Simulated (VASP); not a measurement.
Crystal: Zn.

```
CELL_PARAMETERS angstrom
2.67000 0.00000 0.00000
-1.33500 2.31229 0.00000
0.00000 0.00000 4.96600
ATOMIC_POSITIONS crystal
Zn 0.66667 0.33333 0.75000
Zn 0.33333 0.66667 0.25000
```

| Item | Value |
| --- | --- |
| Program | VASP 6.6.1 |
| Task | relaxation of cell and atoms |
| Functional | HF |
| Potentials or basis | VASP PAW PBE potentials, release 64 (Zn) |
| Cutoff | 600 eV |
| k mesh | 6 × 6 × 3 |
| Occupations | fermi-dirac, width 0.05 eV |
| Spin | no spin polarisation |

At the start: pressure 11.3 GPa; volume 15.33 Å³/atom.

Task: Where does the relaxation end?

Result: Over 7 steps the energy falls by 96.0 meV/atom and the volume is 18.08 Å³/atom (+17.9 %); space group P6_3/mmc (No. 194, to 0.1 Å) before and after.

Step by step:
```
step  energy change (eV)  largest force (eV/Å)  pressure (GPa)  volume (Å³)
   1              0.0000                0.0000           11.33        30.66
   2             -0.1891                0.0000            0.46        35.71
   3             -0.1905                0.0000           -0.45        36.35
   4             -0.1906                0.0000           -0.16        36.23
   5             -0.1919                0.0000            0.06        36.10
   6             -0.1919                0.0000            0.09        36.10
   7             -0.1919                0.0000           -0.04        36.15
```

Final structure:
```xyz
2
Lattice="2.7731 0.0000 0.0000 -1.3866 2.4016 0.0000 0.0000 0.0000 5.4285" Properties=species:S:1:pos:R:3 pbc="T T T"
Zn    1.3866    0.8005    4.0714
Zn    0.0000    1.6011    1.3571
```

Caveat: the k points lie up to 0.44 Å⁻¹ apart in the final cell, too coarse for converged energies and pressures of a metal; the volume moved by over 15 % at a fixed basis, so the end points are rough; the PAW data sets were made with another functional, which shifts forces and pressure a little.

Timing: the HF cell relaxation behind this (2 atoms in its input) needed 1.9 h on one MPI rank of Intel Xeon 6975P-C (Granite Rapids). Command: `mpirun -np 1 vasp_std > vasp.out`. The host was shared with other jobs.
